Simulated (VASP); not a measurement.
Set up this calculation in VASP 6.6.1, as the native input.

```yaml
Task: relaxation of cell and atoms
Functional: PBEsol
Potentials_or_basis: VASP PAW PBE potentials, release 64 (Al)
Cutoff: 500 eV
k_mesh: 19 × 19 × 19
Occupations: fermi-dirac, width 0.05 eV
Spin: no spin polarisation
Dipole_correction: no
Further_INCAR_settings: ALGO = Normal; EDIFF = 1e-07; IBRION = 2; EDIFFG = -0.005; NSW = 60; ISIF = 3
```

The structure of Al lies in POSCAR:

```
Al
1.0
    0.0000000000      2.0073479706      2.0073479706
    2.0073479706      0.0000000000      2.0073479706
    2.0073479706      2.0073479706      0.0000000000
Al
1
Direct
    0.0000000000      0.0000000000      0.0000000000
```

The input as run:

INCAR

```
SYSTEM = Al
ALGO = Normal ; EDIFF = 1E-7
EDIFFG = -0.005 ; ENCUT = 500
GGA = PS ; GGA_COMPAT = .False.
IBRION = 2 ; ISIF = 3
ISMEAR = -1 ; LASPH = .True.
LCHARG = .False. ; LREAL = .False.
LWAVE = .False. ; NELM = 120
NELMIN = 4 ; NSW = 60
PREC = Accurate ; SIGMA = 0.05
```

KPOINTS

```
k-points
0
Gamma
  19 19 19
  0 0 0
```

Potentials or basis: VASP PAW PBE potentials, release 64 (Al).

Command:

```console
$ cat potpaw_PBE.64/Al/POTCAR > POTCAR
$ mpirun -np 1 vasp_std > vasp.out
```

Results of the run:

| Item | Value |
| --- | --- |
| Relaxed volume | 16.19 Å³/atom |
| Relaxed cell | a = 2.840 Å, b = 2.840 Å, c = 2.840 Å, α = 60.00°, β = 60.00°, γ = 60.00° |
| Space group after relaxing (to 0.1 Å) | Fm-3m (No. 225) |
| Energy gained by relaxing | 0.0 meV/atom |
| Ionic steps | 2 |
| Pressure after relaxing | 0.0 GPa |
| Band gap on the k mesh | zero (an odd number of electrons rules out a gap without spin polarisation) |

Caveat: the PAW data sets were made with another functional, which shifts forces and pressure a little.

It took 10 s on 1 thread of Intel Xeon 8481C, on a shared host, peak memory 0.14 GiB.
